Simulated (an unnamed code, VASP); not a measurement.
**Ti3SiO8 in VASP and in the unnamed code**

```
Ti Si O
1.0
     4.73867    0.13582    0.08990
     0.13759    4.66783   -0.01029
    -0.72276   -0.03386    5.01519
Ti Si O
3 1 8
Direct
  0.25734 0.44430 0.71259
  0.71583 0.96346 0.78407
  0.72667 0.53933 0.28286
  0.24641 0.01487 0.17172
  0.44056 0.74658 0.94948
  0.59513 0.30528 0.59838
  0.52806 0.22973 0.08776
  0.44489 0.81243 0.42622
  0.08802 0.27117 0.36849
  0.95405 0.78980 0.12184
  0.94177 0.70294 0.61380
  0.06125 0.18010 0.88279
```

Alike in both runs: task single point; functional r2SCAN; k mesh 6 × 6 × 6; no spin polarisation.

|  | VASP | unnamed code |
| --- | --- | --- |
| version | VASP 6.6.1 | unnamed code |
| potentials or method | VASP PAW PBE potentials, release 64 (Ti_sv, Si, O) | plane waves, PAW |
| plane-wave cutoff (eV) | 520 | 500 |
| occupations | gaussian, width 0.01 eV | fixed |
| valence electrons in the cell | 88 | 88 |

```tsv
	VASP	unnamed code	unnamed code less VASP
gap on the k mesh at the Fermi level (eV)	2.80	2.79	-0.013
pressure (GPa)	1.3	0.0	-1.28
traceless stress, the component that is largest in VASP (GPa)	-0.27	0.00	+0.277
rms of the force components (eV/Å)	0.041	0.001	-0.0402
```

VASP's potentials were made for PBE, not for r2SCAN. Atom by atom the forces differ by 0.041 eV/Å (rms over components).

Run times:

|  | VASP | unnamed code |
| --- | --- | --- |
| wall time | not given | 12 s |
| run on | 4 cores (one MPI rank each) | 2 threads |
| processor | virtual AMD Turin | AMD EPYC 7R13 (Zen 3) |
| GPUs | none | 1 NVIDIA H100 GPU |
| launch command | `mpirun -np 4 vasp_std > vasp.out` | not recorded |

Each time is that of a single run on a host shared with other jobs, which can slow it. A time includes anything else that the run computed. The unnamed code was a development build.
